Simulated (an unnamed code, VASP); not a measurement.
**Two plane-wave programs on Si4O7**

File INCAR:

```
PREC     = Accurate       # precision mode
ENCUT    = 520            # plane-wave cutoff, eV
EDIFF    = 1E-6           # SCF threshold, eV
ISMEAR   = 0              # smearing method
SIGMA    = 0.05           # smearing width, eV
LREAL    = F              # projectors in reciprocal space
LASPH    = T              # aspherical terms in the spheres
NELM     = 120            # most SCF steps
ALGO     = Normal         # electronic algorithm
ISIF     = 2              # what is computed and relaxed
LWAVE    = F              # write WAVECAR
LCHARG   = F              # write CHGCAR
GGA      = PS             # functional
NBANDS   = 40             # bands
GGA_COMPAT= F
```

Contents of KPOINTS:

```
regular mesh
0
Gamma
  4 4 4
```

Contents of POSCAR:

```
Si4O7
1.0
    5.0280710683      0.0000000000      0.0000000000
    0.0000000000      5.0280710683      0.0000000000
    0.0000000000      0.0000000000      7.0088699743
Si O
4 7
Direct
    0.2980688188      0.2980688188      0.0000000000
    0.2019311812      0.7980688188      0.2500000000
    0.7019311812      0.7019311812      0.5000000000
    0.7980688188      0.2019311812      0.7500000000
    0.3980464015      0.7395636083      0.4283767439
    0.7604363917      0.8980464015      0.6783767439
    0.6019535985      0.2604363917      0.9283767439
    0.7395636083      0.3980464015      0.5716232561
    0.8980464015      0.7604363917      0.3216232561
    0.2287976808      0.4659709779      0.2334388929
    0.1019535985      0.2395636083      0.8216232561
```

Input for the unnamed code:

```yaml
crystal:
  lattice:
    - [5.0280710683, 0.0, 0.0]
    - [0.0, 5.0280710683, 0.0]
    - [0.0, 0.0, 7.0088699743]
  atoms:
    - { symbol: Si, position: [0.2980688188, 0.2980688188, 0.0] }
    - { symbol: Si, position: [0.2019311812, 0.7980688188, 0.25] }
    - { symbol: Si, position: [0.7019311812, 0.7019311812, 0.5] }
    - { symbol: Si, position: [0.7980688188, 0.2019311812, 0.75] }
    - { symbol: O, position: [0.3980464015, 0.7395636083, 0.4283767439] }
    - { symbol: O, position: [0.7604363917, 0.8980464015, 0.6783767439] }
    - { symbol: O, position: [0.6019535985, 0.2604363917, 0.9283767439] }
    - { symbol: O, position: [0.7395636083, 0.3980464015, 0.5716232561] }
    - { symbol: O, position: [0.8980464015, 0.7604363917, 0.3216232561] }
    - { symbol: O, position: [0.2287976808, 0.4659709779, 0.2334388929] }
    - { symbol: O, position: [0.1019535985, 0.2395636083, 0.8216232561] }
basis:
  ecutwfc: 420
kpoints:
  mp_grid: { grid: [4, 4, 4] }
hamiltonian:
  xc: pbesol
  pseudopotentials: { kind: paw, paw: { folder: soft_1 } }
scf:
  occupations: { method: gaussian, width: 0.05 }
output:
  forces: true
  stress: true
  eigenvalues: true
```

Change from the starting cell: O vacancy; atom 10 moved 0.375 of the way to it and +0.900 Å across, host rigid.

Alike in both runs: task single point; functional PBEsol; k mesh 4 × 4 × 4; occupations gaussian, width 0.05 eV; no spin polarisation.

```csv
,VASP,unnamed code
version,VASP 6.6.1,unnamed code
potentials or method,"VASP PAW PBE potentials, release 64 (Si, O)","scalar-relativistic, plane waves, PAW"
plane-wave cutoff (eV),520,420
valence electrons in the cell,58,58
```

VASP gave:

```
gap on the k mesh at the Fermi level (eV)                     : 2.30
least direct gap on the mesh (eV)                             : 2.35
pressure (GPa)                                                : -0.5
traceless stress, the component that is largest in VASP (GPa) : 4.06
rms of the force components (eV/Å)                            : 1.969
```

Question: Estimate the unnamed code's values.

Answer: gap on the k mesh at the Fermi level (eV): 2.30; least direct gap on the mesh (eV): 2.35; pressure (GPa): -0.8; traceless stress, the component that is largest in VASP (GPa): 3.95; rms of the force components (eV/Å): 1.959.

VASP's potentials were made for PBE, not for PBEsol, and the unnamed code warns of the same on its side. Atom by atom the forces differ by 0.034 eV/Å (rms over components).

Cost of the runs:

|  | unnamed code | VASP |
| --- | --- | --- |
| wall time | 8.4 s | not given |
| run on | 4 threads | 1 core |
| processor | Arm Neoverse V1 | virtual AMD Turin |
| launch command | `dft run input.yaml --threads 4 --pin off --max-ram 8192MiB --backend cpu --events-out ev --progress --plain --runs-dir out` | `mpirun -np 1 vasp_std > vasp.out` |

Each time is that of a single run on a host shared with other jobs, which can slow it. A time includes anything else that the run computed. The unnamed code was a development build.
